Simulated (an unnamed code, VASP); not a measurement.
SnGe2 in VASP and in the unnamed code

```
Sn Ge
1.0
     3.13710   -2.76063    0.00000
     3.13710    2.76063    0.00000
    -1.15666    0.00000    3.92258
Sn Ge
1 2
Direct
  0.00000 0.00000 0.00000
  0.64355 0.64355 0.32256
  0.35645 0.35645 0.67744
```

Alike in both runs: task single point; functional PBE; k mesh 4 × 4 × 4; occupations gaussian, width 0.1 eV; no spin polarisation.

|  | VASP | unnamed code |
| --- | --- | --- |
| version | VASP 6.6.1 | unnamed code |
| potentials or method | VASP PAW PBE potentials, release 64 (Sn_d, Ge_d) | scalar-relativistic, plane waves, PAW |
| plane-wave cutoff (eV) | 500 | 420 |
| valence electrons in the cell | 42 | 42 |

```tsv
	VASP	unnamed code	unnamed code less VASP
gap on the k mesh at the Fermi level (eV)	none	none	-
pressure (GPa)	0.0	0.1	+0.02
traceless stress, the component that is largest in VASP (GPa)	-2.78	-2.78	+0.002
rms of the force components (eV/Å)	0.052	0.052	+0.0008
```

Atom by atom the forces differ by 0.001 eV/Å (rms over components). A gap of «none» marks a metal or a gap that the smearing closes.

The k mesh is coarse, so the values compare programs but aren't converged.

Run times:

|  | VASP | unnamed code |
| --- | --- | --- |
| wall time | not given | 5.3 s |
| run on | 1 core | 1 thread |
| processor | Intel Xeon 8259CL | Intel Xeon at 2.5 GHz (Skylake/Cascade Lake) |
| launch command | `mpirun -np 1 vasp_std > vasp.out` | `dft run input.yaml --threads 1 --pin off --max-ram 2560MiB --backend cpu --events-out ev --progress --plain --runs-dir out` |

Each run was timed once on a shared host, so it is rough. A time includes anything else that the run computed. The unnamed code was a development build.
